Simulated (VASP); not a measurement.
# SrTa3 (Pm-3m) in VASP: single point with PBEsol

Aim: the single point of SrTa3 with PBEsol.

Program: VASP 6.6.1. These are calculated values, not measurements. Logs are shortened: lines on timing, memory, paths and dates and some standing lists are left out, and cuts for length are marked.

### 1 The cell of the first run

The structure is cubic, space group Pm-3m (No. 221). The conventional cell has a = 4.259 Å, b = 4.259 Å, c = 4.259 Å, α = 90.00°, β = 90.00°, γ = 90.00°. Sr (site symmetry m-3m) has 12 Ta at 3.01 Å within 4.0 Å. Within 4.0 Å of Ta (site symmetry 4/mmm) lie 4 Sr at 3.01 Å and 8 Ta at 3.01 Å.

### 2 Single point, PBEsol

INCAR

```
SYSTEM = SrTa3
PREC     = Accurate       ! precision mode
ENCUT    = 500            ! plane-wave cutoff, eV
EDIFF    = 1E-6           ! SCF threshold, eV
ISMEAR   = -1             ! smearing method
SIGMA    = 0.1            ! smearing width, eV
LREAL    = .False.        ! projectors in reciprocal space
LASPH    = .True.         ! aspherical terms in the spheres
NELM     = 120            ! most SCF steps
ALGO     = Normal         ! electronic algorithm
ISIF     = 2              ! what is computed and relaxed
LWAVE    = .False.        ! write WAVECAR
LCHARG   = .False.        ! write CHGCAR
GGA      = PS             ! functional
NBANDS   = 30             ! bands
GGA_COMPAT= .False.
```

KPOINTS

```
Automatic mesh
0
Gamma
  8 8 8
  0 0 0
```

POSCAR

```
SrTa3
1.0
    4.2586700000      0.0000000000      0.0000000000
    0.0000000000      4.2586700000      0.0000000000
    0.0000000000      0.0000000000      4.2586700000
Sr Ta
1 3
Direct
    0.0000000000      0.0000000000      0.0000000000
    0.0000000000      0.5000000000      0.5000000000
    0.5000000000      0.0000000000      0.5000000000
    0.5000000000      0.5000000000      0.0000000000
```

Potentials or basis: VASP PAW PBE potentials, release 64 (Sr_sv, Ta_pv).

Run with:

```
$ cat potpaw_PBE.64/Sr_sv/POTCAR potpaw_PBE.64/Ta_pv/POTCAR > POTCAR
$ mpirun -np 1 vasp_std > vasp.out
```

OUTCAR:

```text
SYSTEM = SrTa3
   PREC = Accurate
   ENCUT = 500
   EDIFF = 1E-6
   ISMEAR = -1
   LREAL = .False.
   LASPH = .True.
   NELM = 120
   ISIF = 2
   GGA = PS

 ion  position               nearest neighbor table
   1  0.000  0.000  0.000-   2 3.01   3 3.01   4 3.01   2 3.01   3 3.01   2 3.01   4 3.01   2 3.01
                             3 3.01   4 3.01   3 3.01   4 3.01
   2  0.000  0.500  0.500-   1 3.01   3 3.01   4 3.01   1 3.01   4 3.01   1 3.01   3 3.01   1 3.01
                             3 3.01   4 3.01   4 3.01   3 3.01
   3  0.500  0.000  0.500-   1 3.01   2 3.01   4 3.01   1 3.01   4 3.01   2 3.01   4 3.01   4 3.01
                             1 3.01   2 3.01   1 3.01   2 3.01
   4  0.500  0.500  0.000-   1 3.01   2 3.01   3 3.01   2 3.01   3 3.01   1 3.01   3 3.01   3 3.01
                             1 3.01   2 3.01   2 3.01   1 3.01

  LATTYP: Found a simple cubic cell.
 ALAT       =     4.2586700000

  Lattice vectors:

 A1 = (   4.2586700000,   0.0000000000,   0.0000000000)
 A2 = (   0.0000000000,   4.2586700000,   0.0000000000)
 A3 = (   0.0000000000,   0.0000000000,   4.2586700000)

Analysis of symmetry for initial positions (statically):
=====================================================================
 Subroutine PRICEL returns:
 Original cell was already a primitive cell.

 Routine SETGRP: Setting up the symmetry group for a
 simple cubic supercell.

 Subroutine GETGRP returns: Found 48 space group operations
 (whereof 48 operations were pure point group operations)
 out of a pool of 48 trial point group operations.

The static configuration has the point symmetry O_h .

Analysis of symmetry for dynamics (positions and initial velocities):
=====================================================================
 Subroutine PRICEL returns:
 Original cell was already a primitive cell.

 Routine SETGRP: Setting up the symmetry group for a
 simple cubic supercell.

 Subroutine GETGRP returns: Found 48 space group operations
 (whereof 48 operations were pure point group operations)
 out of a pool of 48 trial point group operations.

The dynamic configuration has the point symmetry O_h .

 Subroutine INISYM returns: Found 48 space group operations
 (whereof 48 operations are pure point group operations),
 and found     1 'primitive' translations

----------------------------------------------------------------------------------------

                                     Primitive cell

  volume of cell :      77.2364

  direct lattice vectors                    reciprocal lattice vectors
     4.258670000  0.000000000  0.000000000     0.234815095  0.000000000  0.000000000
     0.000000000  4.258670000  0.000000000     0.000000000  0.234815095  0.000000000
     0.000000000  0.000000000  4.258670000     0.000000000  0.000000000  0.234815095

  length of vectors
     4.258670000  4.258670000  4.258670000     0.234815095  0.234815095  0.234815095

  position of ions in fractional coordinates (direct lattice)
     0.000000000  0.000000000  0.000000000
     0.000000000  0.500000000  0.500000000
     0.500000000  0.000000000  0.500000000
     0.500000000  0.500000000  0.000000000

  ion indices of the primitive-cell ions
   primitive index   ion index
                 1           1
                 2           2
                 3           3
                 4           4

----------------------------------------------------------------------------------------

 KPOINTS: Automatic mesh

Automatic generation of k-mesh.
 Grid dimensions read from file:
 generate k-points for:    8    8    8

 Generating k-lattice:

  Cartesian coordinates                     Fractional coordinates (reciprocal lattice)
     0.029351887  0.000000000  0.000000000     0.125000000  0.000000000  0.000000000
     0.000000000  0.029351887  0.000000000     0.000000000  0.125000000  0.000000000
     0.000000000  0.000000000  0.029351887     0.000000000  0.000000000  0.125000000

  Length of vectors
     0.029351887  0.029351887  0.029351887

  Shift w.r.t. Gamma in fractional coordinates (k-lattice)
     0.000000000  0.000000000  0.000000000

 Subroutine IBZKPT returns following result:
 ===========================================

 Found     35 irreducible k-points:

 Following reciprocal coordinates:
            Coordinates               Weight
  0.000000  0.000000  0.000000      1.000000
  0.125000  0.000000  0.000000      6.000000
  0.250000  0.000000  0.000000      6.000000
  0.375000  0.000000  0.000000      6.000000
  0.500000  0.000000  0.000000      3.000000
  0.125000  0.125000  0.000000     12.000000
[... 16 lines left out ...]
  0.375000  0.375000  0.125000     24.000000
  0.500000  0.375000  0.125000     24.000000
 [... further k-points ...]
   k-points           NKPTS =     35   k-points in BZ     NKDIM =     35   number of bands    NBANDS=     30
   number of dos      NEDOS =    301   number of ions     NIONS =      4
   total plane-waves  NPLWV =  32768
   dimension x,y,z NGX =    32 NGY =   32 NGZ =   32
   dimension x,y,z NGXF=    64 NGYF=   64 NGZF=   64
   ions per type =               1   3
   NGX,Y,Z   is equivalent  to a cutoff of  12.49, 12.49, 12.49 a.u.
   NGXF,Y,Z  is equivalent  to a cutoff of  24.98, 24.98, 24.98 a.u.
 SYSTEM =  SrTa3
   PREC   = accura    normal or accurate (medium, high low for compatibility)
   ISTART =      0    job   : 0-new  1-cont  2-samecut
   ICHARG =      2    charge: 1-file 2-atom 10-const
   ISPIN  =      1    spin polarized calculation?
   LNONCOLLINEAR =      F non collinear calculations
   LSORBIT =      F    spin-orbit coupling
   LASPH  =      T    aspherical Exc in radial PAW
   ENCUT  =  500.0 eV  36.75 Ry    6.06 a.u.   7.76  7.76  7.76*2*pi/ulx,y,z
   NELM   =    120;   NELMIN=  2; NELMDL= -5     # of ELM steps
   EDIFF  = 0.1E-05   stopping-criterion for ELM
   LREAL  =      F    real-space projection
   EDIFFG = 0.1E-04   stopping-criterion for IOM
   NSW    =      0    number of steps for IOM
   IBRION =     -1    ionic relax: 0-MD 1-quasi-New 2-CG
   NFREE  =      0    steps in history (QN), initial steepest desc. (CG)
   ISIF   =      2    stress and relaxation
   ISYM   =      2    0-nonsym 1-usesym 2-fastsym
   POTIM  = 0.5000    time-step for ionic-motion
   TEBEG  =    0.0;   TEEND  =   0.0 temperature during run
   PSTRESS=    0.0 pullay stress
   NELECT =      43.0000    total number of electrons
   NUPDOWN=      -1.0000    fix difference up-down
   EMIN   =  10.00;   EMAX   =-10.00  energy-range for DOS
   EFERMI =   0.00;   METHOD = LEGACY
   ISMEAR =    -1;   SIGMA  =   0.10  broadening in eV -4-tet -1-fermi 0-gaus
   EFERMI_NEDOS =   21; number of points for ismear=-14 and -15
   IALGO  =     38    algorithm
   IMIX   =      4    mixing-type and parameters
     AMIX     =   0.40;   BMIX     =  1.00
     AMIX_MAG =   1.60;   BMIX_MAG =  1.00
  volume/ion in A,a.u.               =      19.31       130.30
  Fermi-wavevector in a.u.,A,eV,Ry     =   1.346760  2.545008 24.677750  1.813763
  Thomas-Fermi vector in A             =   2.474566
   LORBIT       =      0    0 simple, 1 ext, 2 COOP (PROOUT), +10 PAW based schemes
   GGA     = PS    functional components
   LHFCALC =     F    Hartree Fock is set to
   AEXX    =    0.0000 exact exchange contribution
   IVDW    =     0    specifies the selected vdW correction
   LEPSILON=     F    determine dielectric tensor
   LRPA    =     F    only Hartree local field effects (RPA)
 non-spin polarized calculation
  energy-cutoff  :      500.00
  volume of cell :       77.24
 maximum number of plane-waves:      1996
 NGX is ok and might be reduce to    32

 number of electron      42.9999988 magnetization

 Free energy of the ion-electron system (eV)
  ---------------------------------------------------
  ext. energy  EPLUGINS =         0.00000000
  ---------------------------------------------------
  free energy    TOTEN  =       -34.68681990 eV

  energy without entropy =      -34.51331303  energy(sigma->0) =      -34.60006647

 E-fermi :   5.4878     XC(G=0): -12.1575

 val. band max:        5.4864307331   @ k =   0.5000   0.5000   0.3750
 cond. band min:       5.4913782016   @ k =   0.2500   0.2500   0.2500
 fundamental gap:      0.0049474685
 Fermi energy:         5.4878467052

 k-point     1 :       0.0000    0.0000    0.0000
  band No.  band energies     occupation
      1     -29.0769      2.00000
      2     -29.0769      2.00000
      3     -29.0769      2.00000
      4     -28.7284      2.00000
      5     -28.7284      2.00000
      6     -28.7284      2.00000
[... 22 lines left out ...]
     29      10.7165      0.00000
     30      11.5295      0.00000

 k-point     2 :       0.1250    0.0000    0.0000
  band No.  band energies     occupation
      1     -29.0738      2.00000
      2     -29.0631      2.00000
      3     -29.0631      2.00000
      4     -28.7330      2.00000
      5     -28.7330      2.00000
      6     -28.7303      2.00000
[... 22 lines left out ...]
     29      10.3043      0.00000
     30      11.5318      0.00000

 k-point     3 :       0.2500    0.0000    0.0000
  band No.  band energies     occupation
      1     -29.0647      2.00000
      2     -29.0257      2.00000
      3     -29.0257      2.00000
      4     -28.7479      2.00000
      5     -28.7479      2.00000
      6     -28.7349      2.00000
[... 22 lines left out ...]
     29       9.5211      0.00000
     30      11.3264      0.00000

 k-point     4 :       0.3750    0.0000    0.0000
  band No.  band energies     occupation
      1     -29.0524      2.00000
      2     -28.9784      2.00000
      3     -28.9784      2.00000
      4     -28.7725      2.00000
      5     -28.7725      2.00000
      6     -28.7395      2.00000
[... 22 lines left out ...]
     29       9.5371      0.00000
     30      10.3923      0.00000

 k-point     5 :       0.5000    0.0000    0.0000
  band No.  band energies     occupation
      1     -29.0460      2.00000
      2     -28.9528      2.00000
      3     -28.9528      2.00000
      4     -28.7887      2.00000
      5     -28.7887      2.00000
      6     -28.7414      2.00000
[... 22 lines left out ...]
     29       9.6821      0.00000
     30       9.8927      0.00000
[... 526 lines left out ...]
     29       8.2019      0.00000
     30       9.8493      0.00000

 k-point    22 :       0.5000    0.2500    0.1250
  band No.  band energies     occupation
      1     -29.1361      2.00000
      2     -29.0130      2.00000
      3     -28.9083      2.00000
      4     -28.8270      2.00000
      5     -28.7880      2.00000
      6     -28.6945      2.00000
[... 22 lines left out ...]
     29       8.1308      0.00000
     30       9.6227      0.00000

 k-point    23 :       0.3750    0.3750    0.1250
  band No.  band energies     occupation
      1     -29.1743      2.00000
      2     -29.0052      2.00000
      3     -28.8980      2.00000
      4     -28.8658      2.00000
      5     -28.7510      2.00000
      6     -28.7016      2.00000
[... 22 lines left out ...]
     29       7.8658      0.00000
     30       9.3202      0.00000

 k-point    24 :       0.5000    0.3750    0.1250
  band No.  band energies     occupation
      1     -29.1819      2.00000
      2     -29.0146      2.00000
      3     -28.9063      2.00000
      4     -28.8729      2.00000
      5     -28.7327      2.00000
      6     -28.6881      2.00000
[... 22 lines left out ...]
     29       7.9367      0.00000
     30       9.0598      0.00000

 [... further k-points ...]

------------------------ aborting loop because EDIFF is reached ----------------------------------------

  FORCE on cell =-STRESS in cart. coord.  units (eV):
  Direction    XX          YY          ZZ          XY          YZ          ZX
  --------------------------------------------------------------------------------------
  -------------------------------------------------------------------------------------
  Total        4.8894354      4.8894354      4.8894354     -0.0000000      0.0000000     -0.0000000
  in kB      101.4255411    101.4255411    101.4255411     -0.0000000      0.0000000     -0.0000000
  external PRESSURE =     101.4255411 kB  Pullay stress =       0.0000000 kB

 VOLUME and BASIS-vectors are now :
 -----------------------------------------------------------------------------
  energy-cutoff  :      500.00
  volume of cell :       77.24
      direct lattice vectors                 reciprocal lattice vectors
     4.258670000  0.000000000  0.000000000     0.234815095  0.000000000  0.000000000
     0.000000000  4.258670000  0.000000000     0.000000000  0.234815095  0.000000000
     0.000000000  0.000000000  4.258670000     0.000000000  0.000000000  0.234815095

 POSITION                                       TOTAL-FORCE (eV/Angst)
 -----------------------------------------------------------------------------------
      0.00000      0.00000      0.00000         0.000000      0.000000      0.000000
      0.00000      2.12934      2.12934         0.000000      0.000000      0.000000
      2.12934      0.00000      2.12934         0.000000      0.000000      0.000000
      2.12934      2.12934      0.00000         0.000000      0.000000      0.000000
 -----------------------------------------------------------------------------------
    total drift:                                0.000000     -0.000000     -0.000000

  FREE ENERGIE OF THE ION-ELECTRON SYSTEM (eV)
  ---------------------------------------------------
  free  energy   TOTEN  =       -34.6868199041 eV

  energy  without entropy=      -34.5133130347  energy(sigma->0) =      -34.60006647
```

Wall time 32 s (1 thread of Intel Xeon 8481C, shared host); peak memory 0.21 GiB.

Results:

- Free energy: -34.6868 eV
- Pressure: 10.1 GPa
- Band gap on the k mesh: zero (an odd number of electrons rules out a gap without spin polarisation)

Levels at points of the mesh, in eV from the Fermi level:
```csv
k point,band 19,band 20,band 21,band 22,band 23,band 24,band 25,band 26
"(0.00, 0.00, 0.00)",-3.04,-3.04,0.91,0.91,0.91,3.66,3.66,3.78
"(0.50, 0.00, 0.00)",-0.85,-0.69,-0.69,-0.63,-0.63,0.67,1.02,1.51
"(0.50, 0.50, 0.00)",-0.78,-0.78,-0.62,-0.62,-0.41,-0.08,0.38,1.32
"(0.50, 0.50, 0.50)",-0.13,-0.13,0.42,0.72,0.72,0.72,1.49,1.49
```

Caveat: the cell stands under pressure; the PAW data sets were made with another functional, which shifts forces and pressure a little; spin-orbit coupling is left out, which moves the levels of the heavy elements.
